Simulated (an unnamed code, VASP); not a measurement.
**Ag2Sb3: VASP beside the unnamed code**

Contents of INCAR:

```
PREC = Accurate
ENCUT = 500
EDIFF = 1E-6
ISMEAR = 0
SIGMA = 0.1
LREAL = False
LASPH = True
NELM = 120
ALGO = Normal
ISIF = 2
LWAVE = False
LCHARG = True
GGA = PE
LELF = True
LVHAR = True
NBANDS = 26
GGA_COMPAT = False
```

Contents of KPOINTS:

```
regular mesh
0
Gamma
  6 6 4
```

The input POSCAR:

```
Ag2Sb3
1.0
    4.4654171864      0.0000000000      0.0000000000
   -2.2327085932      3.8671647219      0.0000000000
    0.0000000000      0.0000000000      6.9474637951
Ag Sb
2 3
Direct
    0.3333333333      0.6666666667      0.2450000000
    0.6666666667      0.3333333333      0.7550000000
    0.0000000000      0.0000000000      0.0000000000
    0.3333333333      0.6666666667      0.6450000000
    0.6666666667      0.3333333333      0.3550000000
```

Input for the unnamed code:

```yaml
crystal:
  lattice:
    - [4.4654171864, 0.0, 0.0]
    - [-2.2327085932, 3.8671647219, 0.0]
    - [0.0, 0.0, 6.9474637951]
  atoms:
    - { symbol: Ag, position: [0.3333333333, 0.6666666667, 0.245] }
    - { symbol: Ag, position: [0.6666666667, 0.3333333333, 0.755] }
    - { symbol: Sb, position: [0.0, 0.0, 0.0] }
    - { symbol: Sb, position: [0.3333333333, 0.6666666667, 0.645] }
    - { symbol: Sb, position: [0.6666666667, 0.3333333333, 0.355] }
basis:
  ecutwfc: 420
kpoints:
  mp_grid: { grid: [6, 6, 4] }
hamiltonian:
  xc: pbe
scf:
  occupations: { method: gaussian, width: 0.1 }
  lower_state_search: "off"
output:
  forces: true
  stress: true
  eigenvalues: true
```

Alike in both runs: task single point; functional PBE; k mesh 6 × 6 × 4; occupations gaussian, width 0.1 eV; no spin polarisation.

|  | VASP | unnamed code |
| --- | --- | --- |
| version | VASP 6.6.1 | unnamed code |
| potentials or method | VASP PAW PBE potentials, release 64 (Ag, Sb) | scalar-relativistic, plane waves, PAW |
| plane-wave cutoff (eV) | 500 | 420 |
| valence electrons in the cell | 37 | 83 |

|  | VASP | unnamed code | unnamed code less VASP |
| --- | --- | --- | --- |
| gap on the k mesh at the Fermi level (eV) | none | none | - |
| pressure (GPa) | 8.0 | 8.2 | +0.16 |
| traceless stress, the component that is largest in VASP (GPa) | -1.38 | -1.42 | -0.040 |
| rms of the force components (eV/Å) | 0.477 | 0.480 | +0.0030 |

Atom by atom the forces differ by 0.005 eV/Å (rms over components). A gap of «none» marks a metal or a gap that the smearing closes. VASP's potentials hold 37 valence electrons a cell and the unnamed code's 83, so a difference there can come from the potentials and not from the codes.

Neither program's run includes spin-orbit coupling.

Cost of the runs:

|  | VASP | unnamed code |
| --- | --- | --- |
| wall time | not given | 8.6 s |
| run on | 1 core | 1 thread |
| processor | AMD EPYC 7R43 (Zen 3) | Arm Neoverse V1 |
| launch command | `mpirun -np 1 vasp_std > vasp.out` | `dft run input.yaml --threads 1 --pin off --max-ram 2560MiB --backend cpu --events-out ev --progress --plain --runs-dir out` |

Each run was timed once on a host shared with other jobs, which can slow it. A time includes anything else that the run computed. The unnamed code was a development build.
